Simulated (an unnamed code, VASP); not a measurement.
One calculation of NaC8, two programs

```xyz
9
Lattice="4.9120 0.0000 0.0000 -2.4560 4.2539 0.0000 0.0000 0.0000 3.3327" Properties=species:S:1:pos:R:3 pbc="T T T"
Na    0.0000    0.0000    1.6663
C     1.2280    0.7090    0.0000
C     0.0000    2.8360    0.0000
C     3.6840    0.7090    0.0000
C     2.4560    2.8360    0.0000
C     0.0000    1.4180    0.0000
C    -1.2280    3.5450    0.0000
C     2.4560    1.4180    0.0000
C     1.2280    3.5450    0.0000
```

Alike in both runs: task relaxation of cell and atoms; functional PBE; dispersion D3(BJ); k mesh 6 × 6 × 6; occupations gaussian, width 0.1 eV; no spin polarisation.

|  | VASP | unnamed code |
| --- | --- | --- |
| version | VASP 6.6.1 | unnamed code |
| potentials or method | VASP PAW PBE potentials, release 64 (Na_sv, C), cutoff 970 eV | scalar-relativistic, plane waves, PAW |
| valence electrons in the cell | 41 | 41 |

VASP gave:

* gap on the k mesh at the Fermi level, each at its own relaxed structure (eV): none
* relaxed volume (Å³/atom): 10.36
* relaxed length of the cell vector where the two differ most in proportion (Å): 4.353

Problem. What did the unnamed code give for the same quantities?

Solution. gap on the k mesh at the Fermi level, each at its own relaxed structure (eV): none; relaxed volume (Å³/atom): 10.66; relaxed length of the cell vector where the two differ most in proportion (Å): 4.473.

A gap of «none» marks a metal or a gap that the smearing closes.

Noted on VASP's run: the volume moved by over 15 %.

Time and hardware:

- unnamed code: 56 s of wall time on 1 thread of an Arm Neoverse V2, started by `dft run input.yaml --threads 1 --pin off --max-ram 2048MiB --backend cpu --events-out ev --progress --plain --runs-dir out`.

Each time is that of a single run on a shared host, so it is rough. The unnamed code's time covers its whole relaxation, of 13 steps. The unnamed code was a development build.
